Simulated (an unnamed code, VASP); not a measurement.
Two plane-wave programs on Al2HCl

INCAR

```
SYSTEM = Al2HCl
PREC = Accurate ; ENCUT = 600
EDIFF = 1E-7 ; ISMEAR = 0
SIGMA = 0.1 ; LREAL = .FALSE.
LASPH = .TRUE. ; NELM = 100
ALGO = Normal ; ISIF = 3
LWAVE = .FALSE. ; LCHARG = .FALSE.
GGA = PE ; IBRION = 2
NSW = 100 ; EDIFFG = -0.01
```

File KPOINTS:

```
Automatic mesh
0
G
  12 8 4
  0 0 0
```

File POSCAR:

```
Al2HCl
1.0
    3.3991919781      0.0000000000      0.0000000000
    0.0000000000      5.3156737529      0.0000000000
    0.0000000000      0.0000000000      8.9589534391
Al H Cl
4 2 2
Direct
    0.0000000000      0.7594039198      0.8787957912
    0.5000000000      0.7405960802      0.1212042088
    0.0000000000      0.2405960802      0.8787957912
    0.5000000000      0.2594039198      0.1212042088
    0.5000000000      0.5000000000      0.9196006152
    0.0000000000      0.0000000000      0.0803993848
    0.0000000000      0.5000000000      0.6619400391
    0.5000000000      0.0000000000      0.3380599609
```

Input for the unnamed code:

```yaml
crystal:
  lattice:
    - [3.3991919781, 0.0, 0.0]
    - [0.0, 5.3156737529, 0.0]
    - [0.0, 0.0, 8.9589534391]
  atoms:
    - { symbol: Al, position: [0.0, 0.7594039198, 0.8787957912] }
    - { symbol: Al, position: [0.5, 0.7405960802, 0.1212042088] }
    - { symbol: Al, position: [0.0, 0.2405960802, 0.8787957912] }
    - { symbol: Al, position: [0.5, 0.2594039198, 0.1212042088] }
    - { symbol: H, position: [0.5, 0.5, 0.9196006152] }
    - { symbol: H, position: [0.0, 0.0, 0.0803993848] }
    - { symbol: Cl, position: [0.0, 0.5, 0.6619400391] }
    - { symbol: Cl, position: [0.5, 0.0, 0.3380599609] }
basis:
  ecutwfc: 420
kpoints:
  mp_grid: { grid: [12, 8, 4] }
hamiltonian:
  xc: pbe
scf:
  occupations: { method: gaussian, width: 0.1 }
output:
  forces: true
  stress: true
  eigenvalues: true
  write_density: true
  write_potential: true
  elf: true
  volumetric_format: npy
relax:
  adjacent_minimum: "off"
  f_tol: 0.01
  max_steps: 80
  cell: { stress_tol: 0.05 }
```

Alike in both runs: task relaxation of cell and atoms; functional PBE; k mesh 12 × 8 × 4; occupations gaussian, width 0.1 eV; no spin polarisation.

|  | VASP | unnamed code |
| --- | --- | --- |
| version | VASP 6.6.1 | unnamed code |
| potentials or method | VASP PAW PBE potentials, release 64 (Al, H, Cl) | scalar-relativistic, plane waves, PAW |
| plane-wave cutoff (eV) | 600 | 420 |
| valence electrons in the cell | 28 | 28 |

|  | VASP | unnamed code | unnamed code less VASP |
| --- | --- | --- | --- |
| gap on the k mesh at the Fermi level, each at its own relaxed structure (eV) | none | none | - |
| relaxed volume (Å³/atom) | 20.22 | 20.23 | +0.016 |
| relaxed length of the cell vector where the two differ most in proportion (Å) | 5.314 | 5.316 | +0.0019 |

A gap of «none» marks a metal or a gap that the smearing closes.

How long it took:

|  | unnamed code | VASP |
| --- | --- | --- |
| wall time | 98 s | not given |
| run on | 1 thread | 1 core |
| processor | Arm Neoverse N1 | Intel Xeon 8259CL |
| launch command | `dft run input.yaml --threads 1 --pin off --max-ram 2048MiB --backend cpu --events-out ev --progress --plain --runs-dir out` | `mpirun -np 1 vasp_std > vasp.out` |

Each time is that of a single run on a host shared with other jobs, which can slow it. The unnamed code's time covers its whole relaxation, of 2 steps. The unnamed code was a development build. These times show the scale of the cost.
